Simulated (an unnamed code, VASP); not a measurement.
## Si3Ge3N8: VASP beside the unnamed code

Contents of POSCAR:

```
Si3Ge3N8
1.0
    7.8205151073      0.0000000000      0.0000000000
   -3.9102575537      6.7727647536      0.0000000000
    0.0000000000      0.0000000000      2.9901689729
Si Ge N
3 3 8
Direct
    0.2374192009      0.8242866312      0.5000000000
    0.1757133688      0.4131325696      0.5000000000
    0.5868674304      0.7625807991      0.5000000000
    0.3990891632      0.2285502117      0.0000000000
    0.8294610485      0.6009108368      0.0000000000
    0.7714497883      0.1705389515      0.0000000000
    0.3333333333      0.6666666667      0.5000000000
    0.6666666667      0.3333333333      0.0000000000
    0.9823508489      0.6847233212      0.5000000000
    0.3045479022      0.9593775485      0.0000000000
    0.6548296463      0.6954520978      0.0000000000
    0.3152766788      0.2976275277      0.5000000000
    0.0406224515      0.3451703537      0.0000000000
    0.7023724723      0.0176491511      0.5000000000
```

Contents of INCAR.step1:

```
SYSTEM = Si3Ge3N8
ALGO = Normal
EDIFF = 1E-4
ENCUT = 520
GGA = PE
ISMEAR = 0
KPAR = 4
LASPH = .True.
LCHARG = .False.
LREAL = .False.
LWAVE = .True.
NBANDS = 60
NELM = 100
PREC = Accurate
SIGMA = 0.01
```

File INCAR.step2:

```
SYSTEM = Si3Ge3N8
ALGO = Normal
EDIFF = 1E-6
ENCUT = 520
ISIF = 2
ISMEAR = 0
ISTART = 1
KPAR = 4
LASPH = .True.
LCHARG = .False.
LMIXTAU = .True.
LREAL = .False.
LWAVE = .False.
METAGGA = R2SCAN
NBANDS = 60
NELM = 100
PREC = Accurate
SIGMA = 0.01
```

KPOINTS

```
k-points
0
Gamma
  6 6 8
  0 0 0
```

Input for the unnamed code:

```yaml
crystal:
  lattice:
    - [7.8205151073, 0.0, 0.0]
    - [-3.9102575537, 6.7727647536, 0.0]
    - [0.0, 0.0, 2.9901689729]
  atoms:
    - { symbol: Si, position: [0.2374192009, 0.8242866312, 0.5] }
    - { symbol: Ge, position: [0.3990891632, 0.2285502117, 0.0] }
    - { symbol: Ge, position: [0.8294610485, 0.6009108368, 0.0] }
    - { symbol: Si, position: [0.1757133688, 0.4131325696, 0.5] }
    - { symbol: Si, position: [0.5868674304, 0.7625807991, 0.5] }
    - { symbol: Ge, position: [0.7714497883, 0.1705389515, 0.0] }
    - { symbol: "N", position: [0.3333333333, 0.6666666667, 0.5] }
    - { symbol: "N", position: [0.6666666667, 0.3333333333, 0.0] }
    - { symbol: "N", position: [0.9823508489, 0.6847233212, 0.5] }
    - { symbol: "N", position: [0.3045479022, 0.9593775485, 0.0] }
    - { symbol: "N", position: [0.6548296463, 0.6954520978, 0.0] }
    - { symbol: "N", position: [0.3152766788, 0.2976275277, 0.5] }
    - { symbol: "N", position: [0.0406224515, 0.3451703537, 0.0] }
    - { symbol: "N", position: [0.7023724723, 0.0176491511, 0.5] }
kpoints:
  mp_grid: { grid: [6, 6, 8] }
  band_path:
    path:
      - [0.0, 0.0, 0.0]
      - [0.5, 0.0, 0.0]
      - [0.3333333333, 0.3333333333, 0.0]
      - [0.0, 0.0, 0.5]
      - [0.5, 0.0, 0.5]
      - [0.3333333333, 0.3333333333, 0.5]
    npoints: 1
hamiltonian:
  xc: r2scan
scf:
  occupations: { method: fixed }
  n_extra_bands: 7
output:
  forces: true
  stress: true
  eigenvalues: true
  write_density: true
  write_potential: true
  elf: true
  volumetric_format: npy
```

Alike in both runs: task single point; functional r2SCAN; k mesh 6 × 6 × 8; no spin polarisation.

|  | VASP | unnamed code |
| --- | --- | --- |
| version | VASP 6.6.1 | unnamed code |
| potentials or method | VASP PAW PBE potentials, release 64 (Si, Ge_d, N) | plane waves, PAW |
| plane-wave cutoff (eV) | 520 | 500 |
| occupations | gaussian, width 0.01 eV | fixed |
| valence electrons in the cell | 94 | 94 |

|  | VASP | unnamed code | unnamed code less VASP |
| --- | --- | --- | --- |
| gap on the k mesh at the Fermi level (eV) | 3.78 | 3.79 | +0.015 |
| pressure (GPa) | 0.3 | 0.0 | -0.27 |
| rms of the force components (eV/Å) | 0.023 | 0.002 | -0.0214 |

VASP's potentials were made for PBE, not for r2SCAN.

Time and hardware:

|  | VASP | unnamed code |
| --- | --- | --- |
| wall time | not given | 4.7 s |
| run on | 4 cores (one MPI rank each) | 2 threads |
| processor | Intel Xeon Platinum 8488C (Sapphire Rapids) | AMD EPYC 7R13 (Zen 3) |
| GPUs | none | 1 NVIDIA H100 GPU |
| launch command | `mpirun -np 4 vasp_std > vasp.out` | not recorded |

Each time is that of a single run on a shared host, so it is rough. A run may also have computed things that aren't shown. The unnamed code was a development build.
